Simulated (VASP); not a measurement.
A run of VASP 6.6.1:

Contents of INCAR:

```
SYSTEM = PrHRh3
PREC     = Accurate       ! precision mode
ENCUT    = 500            ! plane-wave cutoff, eV
EDIFF    = 1E-7           ! SCF threshold, eV
ISMEAR   = 0              ! smearing method
SIGMA    = 0.2            ! smearing width, eV
LREAL    = .False.        ! projectors in reciprocal space
LASPH    = .True.         ! aspherical terms in the spheres
NELM     = 200            ! most SCF steps
ALGO     = Normal         ! electronic algorithm
ISIF     = 3              ! what is computed and relaxed
LWAVE    = .False.        ! write WAVECAR
LCHARG   = .False.        ! write CHGCAR
GGA      = PE             ! functional
IBRION   = 2              ! ionic algorithm
NSW      = 36             ! ionic steps
EDIFFG   = -0.08          ! ionic threshold
GGA_COMPAT= .False.      
NELMIN   = 4            
LMAXMIX  = 6              ! l up to which the mixer works
```

File KPOINTS:

```
regular mesh
0
Gamma
  4 4 4
  0 0 0
```

Contents of POSCAR:

```
PrHRh3
1.0
    2.4510287400      1.4151021000      3.8162674000
   -2.4510287400      1.4151021000      3.8162674000
    0.0000000000     -2.8302042000      3.8162674000
Pr H Rh
1 1 3
Direct
    0.0000000000      0.0000000000      0.0000000000
    0.5000000000      0.5000000000      0.5000000000
    0.0000000000      0.0000000000      0.5000000000
    0.5000000000      0.0000000000      0.0000000000
    0.0000000000      0.5000000000      0.0000000000
```

Potentials or basis: VASP PAW PBE potentials, release 64 (Pr_3, H, Rh_pv), 4f in core.

Run with:

```bash
$ cat potpaw_PBE.64/Pr_3/POTCAR potpaw_PBE.64/H/POTCAR potpaw_PBE.64/Rh_pv/POTCAR > POTCAR
$ mpirun -np 1 vasp_std > vasp.out
```

Hardware: 1 thread of Intel(R) Xeon(R) Platinum 8488C (Sapphire Rapids), on a shared host.

Problem. How long does it take, and how much memory?

Solution. It took 3.1 min on 1 thread of Intel(R) Xeon(R) Platinum 8488C (Sapphire Rapids), with other jobs on the host, peak memory 0.23 GiB. Counts: scf iterations 81, k points 13, ion steps 6.
